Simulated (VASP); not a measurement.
Runs of VASP 6.6.1 on Na. The structure is that of space group P6_3/mmc (No. 194), or close to it. The cells are those of the table. This isn't the form of Na at room conditions, which is bcc.

```csv
cell,further INCAR settings,gap on the mesh (eV),pressure (GPa)
"a = 3.955, b = 3.955, c = 6.462 Å, angles 90.0, 90.0, 120.0°, 2 atoms",ALGO = Fast; EDIFF = 1e-06; NBANDS = 14,none,(b)
"a = 3.955, b = 3.955, c = 6.308 Å, angles 90.0, 90.0, 120.0°, 2 atoms",ALGO = Fast; EDIFF = 1e-06; NBANDS = 14,none,-0.8
"a = 3.861, b = 3.861, c = 5.846 Å, angles 90.0, 90.0, 120.0°, 2 atoms",ALGO = Fast; EDIFF = 1e-07; NBANDS = 14,none,-0.1
"a = 3.767, b = 3.767, c = 6.308 Å, angles 90.0, 90.0, 120.0°, 2 atoms",ALGO = Fast; EDIFF = 1e-07; NBANDS = 14,none,-0.3
"a = 3.955, b = 3.955, c = 5.846 Å, angles 90.0, 90.0, 120.0°, 2 atoms",ALGO = Fast; EDIFF = 1e-06; NBANDS = 14,none,(a)
```

Alike in all rows: task single point; level PBE; potentials or basis VASP PAW PBE potentials, release 64 (Na_pv); no spin polarisation; k mesh 15 × 15 × 8; cutoff (eV) 520; smearing gaussian 0.15 eV.

Task: Estimate the missing entries.

Result: (a) -0.4; (b) -0.9.

A gap of «none» marks levels without a gap at the run's occupations.

Timing: 5 timed runs behind this (PBE single point; inputs of 2 atoms) took 2.6 to 3.3 min of wall time each (median 2.9 min), on one MPI rank of virtual AMD Turin. Launch command: `mpirun -np 1 vasp_std > vasp.out`. The hosts were shared with other jobs.
